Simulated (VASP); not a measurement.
Input of a VASP 6.6.1 run:

INCAR

```
ALGO = Normal
EDIFF = 1E-7
ENCUT = 520
GGA = PE
ISIF = 2
ISMEAR = 0
LASPH = T
LCHARG = F
LREAL = F
LWAVE = F
NBANDS = 46
NELM = 100
PREC = Accurate
SIGMA = 0.05
```

The input KPOINTS:

```
k-points
0
Gamma
  6 6 6
```

Contents of POSCAR:

```
GaN
1.0
    4.6433495107     -0.0126334759      0.0716684589
    0.0126334759     -4.7517675494     -0.0275803129
   -0.0716684589     -0.0275803129     -4.4085729608
Ga N
4 4
Direct
    0.0221694156      0.0360284600      0.0737290655
    0.5541050876      0.5672170551      0.0141306166
    0.4645798812     -0.0477609578      0.4712124793
    0.0230948779      0.4900315776      0.4491921896
    0.7521164720      0.8622455395      0.6609382658
    0.2002804413      0.2238065138      0.7790752085
    0.2801264661      0.6600015112      0.3024358514
    0.7035273581      0.2084303005      0.2492863234
```

Potentials or basis: VASP PAW PBE potentials, release 64 (Ga_d, N).

Command:

```console
$ cat potpaw_PBE.64/Ga_d/POTCAR potpaw_PBE.64/N/POTCAR > POTCAR
$ mpirun -np 1 vasp_std > vasp.out
```

**Question.** Predict the band gap on the k mesh.

**Answer.** Zero (bands 36 and 37 overlap by 0.03 eV).

**Question.** Predict the pressure.

**Answer.** 17.6 GPa.

Forces in eV/Å, atoms in the order of the input:
```
Ga  -1.810  1.538  2.022
Ga   0.009  2.618  2.556
Ga  -5.841 -5.606  0.416
Ga  -7.965  5.275 -6.559
N    7.863  6.285 -7.472
N    2.493 -2.023  2.309
N    4.002 -5.113  5.769
N    1.249 -2.975  0.959
```

Caveat: the cell differs from its parent crystal (atoms moved at random and the cell strained at random); the stress differs along the axes, from 5 to 34 GPa; semilocal functionals underestimate gaps, and a narrow one can read as zero; forces of over 1 eV/Å act on the atoms, so gaps and moduli don't describe the material at rest.

Timing: the PBE single point behind this (8 atoms in its input) took 6.7 min on one MPI rank of AMD EPYC 9R14 (Zen 4). The host was shared with other jobs, which can slow a run.
